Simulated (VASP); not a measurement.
# Cu3F2 (P-3m1) in VASP: relaxation of cell and atoms with PBE

Aim: the relaxation of cell and atoms of Cu3F2 with PBE.

Everything below comes from runs of VASP 6.6.1. Logs are shortened: lines on timing, memory, paths and dates and some standing lists are left out, and cuts for length are marked.

### Step 1. The cell of the first run

The structure is trigonal, space group P-3m1 (No. 164). Conventional cell: a = 3.509 Å, b = 3.509 Å, c = 5.460 Å, α = 90.00°, β = 90.00°, γ = 120.00°. Cu (site symmetry -3m) has 6 F at 2.43 Å and 6 Cu at 2.80 Å within 3.2 Å. Within 2.9 Å of Cu (site symmetry 3m) lie 4 F at 2.11 to 2.18 Å and 6 Cu at 2.57 to 2.80 Å. F (site symmetry 3m) has 7 Cu at 2.11 to 2.43 Å within 2.8 Å.

### Step 2. Relaxation of cell and atoms, PBE

INCAR reads:

```
SYSTEM = Cu3F2
PREC = Accurate ; ENCUT = 820
EDIFF = 1E-7 ; ISMEAR = 0
SIGMA = 0.1 ; LREAL = .False.
LASPH = .True. ; NELM = 120
ALGO = Normal ; ISIF = 3
LWAVE = .False. ; LCHARG = .False.
GGA = PE ; IBRION = 2
NSW = 90 ; EDIFFG = -0.04
GGA_COMPAT = .False. ; NELMIN = 4
```

KPOINTS reads:

```
regular mesh
0
Gamma
  6 6 4
  0 0 0
```

POSCAR reads:

```
Cu3F2
1.0
    3.5093919598      0.0000000000      0.0000000000
   -1.7546959799      3.0392225890      0.0000000000
    0.0000000000      0.0000000000      5.4600438359
Cu F
3 2
Direct
    0.0000000000      0.0000000000      0.0000000000
    0.3333333333      0.6666666667      0.6450000000
    0.6666666667      0.3333333333      0.3550000000
    0.3333333333      0.6666666667      0.2450000000
    0.6666666667      0.3333333333      0.7550000000
```

Potentials or basis: VASP PAW PBE potentials, release 64 (Cu_sv_GW, F).

Started as:

```sh
$ cat potpaw_PBE.64/Cu_sv_GW/POTCAR potpaw_PBE.64/F/POTCAR > POTCAR
$ mpirun -np 1 vasp_std > vasp.out
```

OUTCAR:

```text
SYSTEM = Cu3F2
   PREC = Accurate
   ENCUT = 820
   EDIFF = 1E-7
   ISMEAR = 0
   LREAL = .False.
   LASPH = .True.
   NELM = 120
   ISIF = 3
   GGA = PE
   IBRION = 2
   NSW = 90
   EDIFFG = -0.04
   NELMIN = 4

 ion  position               nearest neighbor table
   1  0.000  0.000  0.000-
   2  0.333  0.667  0.645-   5 2.11   5 2.11   5 2.11   4 2.18   3 2.57   3 2.57   3 2.57
   3  0.667  0.333  0.355-   4 2.11   4 2.11   4 2.11   5 2.18   2 2.57   2 2.57   2 2.57
   4  0.333  0.667  0.245-   3 2.11   3 2.11   3 2.11   2 2.18
   5  0.667  0.333  0.755-   2 2.11   2 2.11   2 2.11   3 2.18

  LATTYP: Found a hexagonal cell.
 ALAT       =     3.5093919598
 C/A-ratio  =     1.5558375634

  Lattice vectors:

 A1 = (   3.5093919598,   0.0000000000,   0.0000000000)
 A2 = (  -1.7546959799,   3.0392225890,   0.0000000000)
 A3 = (   0.0000000000,   0.0000000000,   5.4600438359)

Analysis of symmetry for initial positions (statically):
=====================================================================
 Subroutine PRICEL returns:
 Original cell was already a primitive cell.

 Routine SETGRP: Setting up the symmetry group for a
 hexagonal supercell.

 Subroutine GETGRP returns: Found 12 space group operations
 (whereof 12 operations were pure point group operations)
 out of a pool of 24 trial point group operations.

The static configuration has the point symmetry D_3d.

Analysis of symmetry for dynamics (positions and initial velocities):
=====================================================================
 Subroutine PRICEL returns:
 Original cell was already a primitive cell.

 Routine SETGRP: Setting up the symmetry group for a
 hexagonal supercell.

 Subroutine GETGRP returns: Found 12 space group operations
 (whereof 12 operations were pure point group operations)
 out of a pool of 24 trial point group operations.

The dynamic configuration has the point symmetry D_3d.

 Subroutine INISYM returns: Found 12 space group operations
 (whereof 12 operations are pure point group operations),
 and found     1 'primitive' translations

----------------------------------------------------------------------------------------

                                     Primitive cell

  volume of cell :      58.2359

  direct lattice vectors                    reciprocal lattice vectors
     3.509391960  0.000000000  0.000000000     0.284949647  0.164515755  0.000000000
    -1.754695980  3.039222589  0.000000000     0.000000000  0.329031511  0.000000000
     0.000000000  0.000000000  5.460043836     0.000000000  0.000000000  0.183148713
[... 106 lines left out ...]
   IALGO  =     38    algorithm
   IMIX   =      4    mixing-type and parameters
     AMIX     =   0.40;   BMIX     =  1.00
     AMIX_MAG =   1.60;   BMIX_MAG =  1.00
  volume/ion in A,a.u.               =      11.65        78.60
  Fermi-wavevector in a.u.,A,eV,Ry     =   1.748897  3.304935 41.615310  3.058639
  Thomas-Fermi vector in A             =   2.819915
   LORBIT       =      0    0 simple, 1 ext, 2 COOP (PROOUT), +10 PAW based schemes
   GGA     = PE    functional components
   LHFCALC =     F    Hartree Fock is set to
   AEXX    =    0.0000 exact exchange contribution
   IVDW    =     0    specifies the selected vdW correction
   LEPSILON=     F    determine dielectric tensor
   LRPA    =     F    only Hartree local field effects (RPA)
 conjugate gradient relaxation of ions
 non-spin polarized calculation
 Gauss-broadening in eV      SIGMA  =   0.10
  energy-cutoff  :      820.00
  volume of cell :       58.24
 maximum number of plane-waves:      3134
 NGX is ok and might be reduce to    36

--------------------------------------- Ionic step        1  -------------------------------------------

 number of electron      70.9999993 magnetization

 Free energy of the ion-electron system (eV)
  ---------------------------------------------------
  ext. energy  EPLUGINS =         0.00000000
  ---------------------------------------------------
  free energy    TOTEN  =       -16.29823841 eV

  energy without entropy =      -16.29600421  energy(sigma->0) =      -16.29712131

------------------------ aborting loop because EDIFF is reached ----------------------------------------

  FORCE on cell =-STRESS in cart. coord.  units (eV):
  Direction    XX          YY          ZZ          XY          YZ          ZX
  --------------------------------------------------------------------------------------
  -------------------------------------------------------------------------------------
  Total        3.9209787      3.9209787      3.8628126      0.0000000      0.0000000     -0.0000000
  in kB      107.8734469    107.8734469    106.2731872      0.0000000      0.0000000     -0.0000000
  external PRESSURE =     107.3400270 kB  Pullay stress =       0.0000000 kB
[... 98 lines left out ...]
  FREE ENERGIE OF THE ION-ELECTRON SYSTEM (eV)
  ---------------------------------------------------
  free  energy   TOTEN  =       -16.5266226389 eV

  energy  without entropy=      -16.5250845611  energy(sigma->0) =      -16.52585360

 E-fermi :   4.5342     XC(G=0): -11.5082

 val. band max:        4.5032875223   @ k =   0.0000   0.0000   0.0000
 cond. band min:       4.7469264192   @ k =   0.3333   0.1667   0.2500
 fundamental gap:      0.2436388968
 Fermi energy:         4.5341821959

 k-point     1 :       0.0000    0.0000    0.0000
  band No.  band energies     occupation
      1    -107.1919      2.00000
      2    -107.1763      2.00000
      3    -106.4150      2.00000
      4     -64.6262      2.00000
      5     -64.6084      2.00000
      6     -64.6084      2.00000
[... 1069 lines left out ...]
     41      10.6913      0.00000
     42      14.4054      0.00000

[... ionic steps 4 to 40 ...]

--------------------------------------- Ionic step       41  -------------------------------------------

 number of electron      71.0000006 magnetization

------------------------ aborting loop because EDIFF is reached ----------------------------------------
[... 73 lines left out ...]
--------------------------------------- Ionic step       43  -------------------------------------------

 number of electron      71.0000030 magnetization

 Free energy of the ion-electron system (eV)
  ---------------------------------------------------
  ext. energy  EPLUGINS =         0.00000000
  ---------------------------------------------------
  free energy    TOTEN  =       -17.90195425 eV

  energy without entropy =      -17.89559138  energy(sigma->0) =      -17.89877281

 E-fermi :   5.2322     XC(G=0): -11.9695

 val. band max:        5.2065200026   @ k =   0.0000   0.0000   0.2500
 cond. band min:       5.2518914014   @ k =   0.0000   0.3333   0.2500
 fundamental gap:      0.0453713988
 Fermi energy:         5.2322377341

 k-point     1 :       0.0000    0.0000    0.0000
  band No.  band energies     occupation
      1    -106.4694      2.00000
      2    -106.4539      2.00000
      3    -105.4678      2.00000
      4     -63.8949      2.00000
      5     -63.8813      2.00000
      6     -63.8813      2.00000
[... 1101 lines left out ...]
  FREE ENERGIE OF THE ION-ELECTRON SYSTEM (eV)
  ---------------------------------------------------
  free  energy   TOTEN  =       -17.9019542525 eV

  energy  without entropy=      -17.8955913770  energy(sigma->0) =      -17.89877281

 reached required accuracy - stopping structural energy minimisation
```

OSZICAR:

```text
N       E                     dE             d eps       ncg     rms          rms(c)
[... 622 lines left out ...]
DAV:   3    -0.179035402462E+02    0.14856E-02   -0.19915E-02  3436   0.588E+00    0.315E-01
DAV:   4    -0.179023255331E+02    0.12147E-02   -0.64331E-03  3660   0.391E+00    0.158E-01
DAV:   5    -0.179019945926E+02    0.33094E-03   -0.16055E-03  4012   0.213E+00    0.541E-02
DAV:   6    -0.179019544704E+02    0.40122E-04   -0.49164E-04  3758   0.832E-01    0.159E-02
DAV:   7    -0.179019544339E+02    0.36445E-07   -0.32199E-05  3984   0.238E-01    0.627E-03
DAV:   8    -0.179019540490E+02    0.38490E-06   -0.36250E-06  3992   0.105E-01    0.246E-03
DAV:   9    -0.179019543208E+02   -0.27183E-06   -0.11999E-06  3302   0.205E-02    0.111E-03
DAV:  10    -0.179019542525E+02    0.68310E-07   -0.59863E-08  1440   0.189E-02
  43 F= -.17901954E+02 E0= -.17898773E+02  d E =-.342775E-02
```

It took 63 min on 1 thread of Intel Xeon 6975P-C (Granite Rapids), shared host; peak memory 0.42 GiB.

Results:

| Item | Value |
| --- | --- |
| Free energy | -17.9020 eV |
| Relaxed volume | 11.36 Å³/atom |
| Relaxed cell | a = 2.923 Å, b = 2.923 Å, c = 7.672 Å, α = 90.00°, β = 90.00°, γ = 120.00° |
| Space group after relaxing (to 0.1 Å) | P-3m1 (No. 164) |
| Pressure after relaxing | -0.2 GPa |
| Largest force after relaxing | 0.036 eV/Å |
| Band gap on the k mesh | zero (an odd number of electrons rules out a gap without spin polarisation) |

Forces on the atoms (eV/Å):
```
Cu   0.000  0.000  0.000
Cu   0.000  0.000 -0.032
Cu   0.000  0.000  0.032
F    0.000  0.000  0.036
F    0.000  0.000 -0.036
```

Final structure:
```
Cu F
1.0
     2.92339    0.00000    0.00000
    -1.46170    2.53173    0.00000
     0.00000    0.00000    7.67183
Cu F
3 2
Direct
  0.00000 0.00000 0.00000
  0.33333 0.66667 0.61230
  0.66667 0.33333 0.38770
  0.33333 0.66667 0.18323
  0.66667 0.33333 0.81677
```

Caveat: a cell axis changed by over 15 % at a fixed basis, so the end point is rough. With open d or f shells a metallic result of PBE can be an artefact of self-interaction; +U or a hybrid may open a gap.

The gap in the log of VASP goes by the Fermi energy; the results here count the filled bands.